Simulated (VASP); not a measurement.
SrO:

```
CELL_PARAMETERS angstrom
4.12878 0.00000 0.00000
-2.06439 3.57563 0.00000
0.00000 0.00000 5.16070
ATOMIC_POSITIONS crystal
Sr 0.33333 0.66667 0.25000
Sr 0.66667 0.33333 0.75000
O 0.66667 0.33333 0.25000
O 0.33333 0.66667 0.75000
```

* Program: VASP 6.6.1
* Task: relaxation of cell and atoms
* Functional: PBE
* Potentials or basis: VASP PAW PBE potentials, release 64 (Sr_sv, O)
* Cutoff: 600 eV
* k mesh: 6 × 6 × 4
* Occupations: fermi-dirac, width 0.02 eV
* Spin: no spin polarisation

At the start: pressure 7.3 GPa; volume 19.05 Å³/atom.

Q: How do energy, volume and symmetry change on relaxing?

A: Over 6 steps the energy falls by 41.3 meV/atom and the volume is 20.79 Å³/atom (+9.1 %); space group P6_3/mmc (No. 194, to 0.1 Å) before and after.

The path:
```
step  energy change (eV)  largest force (eV/Å)  pressure (GPa)  volume (Å³)
   1              0.0000                0.0000            7.26        76.19
   2             -0.1420                0.0000           -2.23        86.08
   3             -0.1605                0.0000           -0.17        83.32
   4             -0.1604                0.0000           -0.29        83.47
   5             -0.1644                0.0000           -0.14        83.28
   6             -0.1652                0.0000           -0.01        83.15
```

Final structure:
```
CELL_PARAMETERS angstrom
4.29950 0.00000 0.00000
-2.14975 3.72348 0.00000
0.00000 0.00000 5.19412
ATOMIC_POSITIONS crystal
Sr 0.33333 0.66667 0.25000
Sr 0.66667 0.33333 0.75000
O 0.66667 0.33333 0.25000
O 0.33333 0.66667 0.75000
```

Time and hardware: the PBE cell relaxation behind this (4 atoms in its input) took 98 s of wall time on one MPI rank of Intel Xeon 6975P-C (Granite Rapids). Command: `mpirun -np 1 vasp_std > vasp.out`. The host was shared with other jobs.
